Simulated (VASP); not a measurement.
Wanted: the native input for a VASP 6.6.1 run.

| Property | Result |
| --- | --- |
| Task | single point |
| Functional | LDA |
| Potentials or basis | VASP PAW LDA potentials, release 64 (C, H) |
| Cutoff | 520 eV |
| k mesh | 1 × 1 × 1 |
| Occupations | fermi-dirac, width 0.02 eV |
| Spin | no spin polarisation |
| Dipole correction | no |
| Further INCAR settings | LREAL = Auto; ALGO = Normal; EDIFF = 1e-06; NBANDS = 58 |

The structure of H4C lies in POSCAR:

```
H4C
1.0
    7.3876590000      0.0000000000      0.0000000000
    0.0000000000      7.3876590000      0.0000000000
    0.0000000000      0.0000000000      7.3876590000
C H
8 32
Direct
    0.4147998710      0.6270727980      0.4684433865
    0.7600107152      0.2319408625      0.2381133184
    0.2804135925      0.3102335936      0.8787898846
    0.1519290482      0.8101889922      0.8474132333
    0.8966439842      0.4263326177      0.6876603265
    0.2445835684      0.1747644281      0.3653931509
    0.9320002453      0.7550971153      0.3513968363
    0.5691924871      0.0105310762      0.6875655739
    0.4413576750      0.6458879599      0.6090968736
    0.2901460395      0.5451523954      0.4545147522
    0.5451794675      0.5624921237      0.4229621318
    0.4252903389      0.7690122135      0.3902183357
    0.7835228995      0.1482878406      0.1332357111
    0.8485502647      0.2348375852      0.3593154476
    0.6180577636      0.2203404353      0.3026804567
    0.7593745190      0.3801745587      0.2005100669
    0.3115872024      0.2265670356      0.9974878375
    0.2349729461      0.2037722640      0.7886936850
    0.4202413782      0.3406221105      0.8169570361
    0.1919011151      0.4238419775      0.8712908920
    0.1951497761      0.8337688570      0.7039307039
    0.2690162066      0.7808698263      0.9469305500
    0.1005054511      0.6732579292      0.8460731607
    0.0513288445      0.9038451829      0.8887118369
    0.8413355300      0.4886392293      0.5657813930
    1.0416290194      0.4212701209      0.6808922827
    0.8165509534      0.3117225633      0.6873354604
    0.8679880866      0.5336196487      0.7859864674
    0.3888917991      0.2074405438      0.4184681507
    0.2554259746      0.0550106603      0.2777605193
    0.2411183299      0.2976991764      0.2798586129
    0.1269549664      0.1821822041      0.4659798185
    0.9020448832      0.7836176521      0.5006457391
    1.0717062063      0.8104597140      0.3465644530
    0.8589324440      0.8167539947      0.2279883249
    0.9259902223      0.6018279945      0.3270589506
    0.6871594913      0.0159184391      0.6045216759
    0.4759423790     -0.1369310630      0.6912067815
    0.4494116472      0.0954429543      0.6568115827
    0.5705054876      0.0290484442      0.8327671865
```

These files were run (other wordings do the same):

INCAR

```
SYSTEM = H4C
ALGO = Normal ; EDIFF = 1E-6
ENCUT = 520 ; GGA_COMPAT = .FALSE.
ISIF = 2 ; ISMEAR = -1
LASPH = .TRUE. ; LCHARG = .FALSE.
LREAL = Auto ; LWAVE = .FALSE.
NBANDS = 58 ; NELM = 120
PREC = Accurate ; SIGMA = 0.02
```

KPOINTS

```
k-points
0
G
  1 1 1
  0 0 0
```

Potentials or basis: VASP PAW LDA potentials, release 64 (C, H).

Command:

```console
$ cat potpaw_LDA.64/C/POTCAR potpaw_LDA.64/H/POTCAR > POTCAR
$ mpirun -np 1 vasp_gam > vasp.out
```

Results of the run:

```yaml
Pressure: -0.9 GPa
Largest_force: 6.523 eV/Å
Band_gap_on_the_k_mesh: 5.73 eV
```

Caveat: the k points lie up to 0.85 Å⁻¹ apart.

It took 34 s on 1 thread of AMD EPYC 9R45 (Zen 5), with other jobs on the host, peak memory 0.24 GiB.
